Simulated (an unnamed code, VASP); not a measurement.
**One calculation of MnHg, two programs**

Contents of INCAR:

```
PREC = Accurate ; ENCUT = 500
EDIFF = 1E-6 ; ISMEAR = 0
SIGMA = 0.1 ; LREAL = F
LASPH = T ; NELM = 200
ALGO = Normal ; ISIF = 2
LWAVE = F ; LCHARG = T
ISPIN = 2 ; MAGMOM = 4.13 0
LORBIT = 11 ; LMAXMIX = 4
GGA = RE ; LELF = T
LVHAR = T ; NBANDS = 24
GGA_COMPAT = F
```

Contents of KPOINTS:

```
Automatic mesh
0
Gamma
  4 4 4
```

File POSCAR:

```
MnHg
1.0
    3.3150000000      0.0000000000      0.0000000000
    0.0000000000      3.3150000000      0.0000000000
    0.0000000000      0.0000000000      3.3150000000
Mn Hg
1 1
Direct
    0.5000000000      0.5000000000      0.5000000000
    0.0000000000      0.0000000000      0.0000000000
```

Input for the unnamed code:

```yaml
crystal:
  lattice:
    - [3.315, 0.0, 0.0]
    - [0.0, 3.315, 0.0]
    - [0.0, 0.0, 3.315]
  atoms:
    - { symbol: Mn, position: [0.5, 0.5, 0.5], spin: 4.13 }
    - { symbol: Hg, position: [0.0, 0.0, 0.0] }
basis:
  ecutwfc: 420
kpoints:
  mp_grid: { grid: [4, 4, 4] }
hamiltonian:
  xc: revpbe
scf:
  occupations: { method: gaussian, width: 0.1 }
  lower_state_search: "off"
output:
  forces: true
  stress: true
  eigenvalues: true
  populations: true
magnetization:
  spin_polarized: true
```

Alike in both runs: task single point; functional revPBE; k mesh 4 × 4 × 4; occupations gaussian, width 0.1 eV; collinear spin.

|  | VASP | unnamed code |
| --- | --- | --- |
| version | VASP 6.6.1 | unnamed code |
| potentials or method | VASP PAW PBE potentials, release 64 (Mn_pv, Hg) | scalar-relativistic, plane waves, PAW |
| plane-wave cutoff (eV) | 500 | 420 |
| valence electrons in the cell | 25 | 35 |

```tsv
	VASP	unnamed code	unnamed code less VASP
gap on the k mesh at the Fermi level (eV)	none	none	-
pressure (GPa)	1.8	1.5	-0.39
net moment per atom (μB)	1.86	1.86	0.000
size of the moment on the site where the two differ most (μB)	3.72	3.77	+0.052
```

VASP's potentials were made for PBE, not for revPBE. Site moments also hang on the region over which each program counts them. A gap of «none» marks a metal or a gap that the smearing closes. With one functional, cell and mesh, what is left measures potentials, basis and numerics. VASP's potentials hold 25 valence electrons a cell and the unnamed code's 35, so a difference there can come from the potentials and not from the codes.

The k mesh is coarse, so the values compare programs but aren't converged. Spin-orbit coupling is off throughout.

How long it took:

- unnamed code: 3.9 s of wall time on 1 thread (processor not recorded), started by `dft run input.yaml --threads 1 --pin off --max-ram 1331MiB --backend cpu --events-out ev --progress --plain --runs-dir out`.

Each run was timed once on a shared host, so it is rough. A time includes anything else that the run computed. The unnamed code was a development build. These times show the scale of the cost.
